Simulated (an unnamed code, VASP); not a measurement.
## One calculation of InSbO, two programs

```
In Sb O
1.0
     4.33539    0.00000    0.00000
    -2.16770    3.75456    0.00000
     0.00000    0.00000    4.36912
In Sb O
1 1 1
Direct
  0.00000 0.00000 0.00000
  0.33333 0.66667 0.50000
  0.66667 0.33333 0.50000
```

Change from the starting cell: species swapped into the NdAlSi type (P-6m2, No. 187).

Alike in both runs: task single point; functional PBE; k mesh 6 × 6 × 4; occupations gaussian, width 0.1 eV; no spin polarisation.

```csv
,VASP,unnamed code
version,VASP 6.6.1,unnamed code
potentials or method,"VASP PAW PBE potentials, release 64 (In_d, Sb, O)","scalar-relativistic, plane waves, PAW"
plane-wave cutoff (eV),520,420
valence electrons in the cell,24,34
```

```tsv
	VASP	unnamed code	unnamed code less VASP
gap on the k mesh at the Fermi level (eV)	none	none	-
pressure (GPa)	-6.0	-5.8	+0.20
traceless stress, the component that is largest in VASP (GPa)	4.53	4.41	-0.120
```

A gap of «none» marks a metal or a gap that the smearing closes. VASP's potentials hold 24 valence electrons a cell and the unnamed code's 34, so a difference there can come from the potentials and not from the codes.

Neither program's run includes spin-orbit coupling.

Cost of the runs:

- unnamed code: 2.7 s of wall time on 1 thread of an Intel Xeon Platinum 8488C (Sapphire Rapids), started by `dft run input.yaml --threads 1 --pin off --max-ram 2560MiB --backend cpu --events-out ev --progress --plain --runs-dir out`.

Each time is that of a single run on a shared host, so it is rough. A time includes anything else that the run computed. The unnamed code was a development build. These times show the scale of the cost.
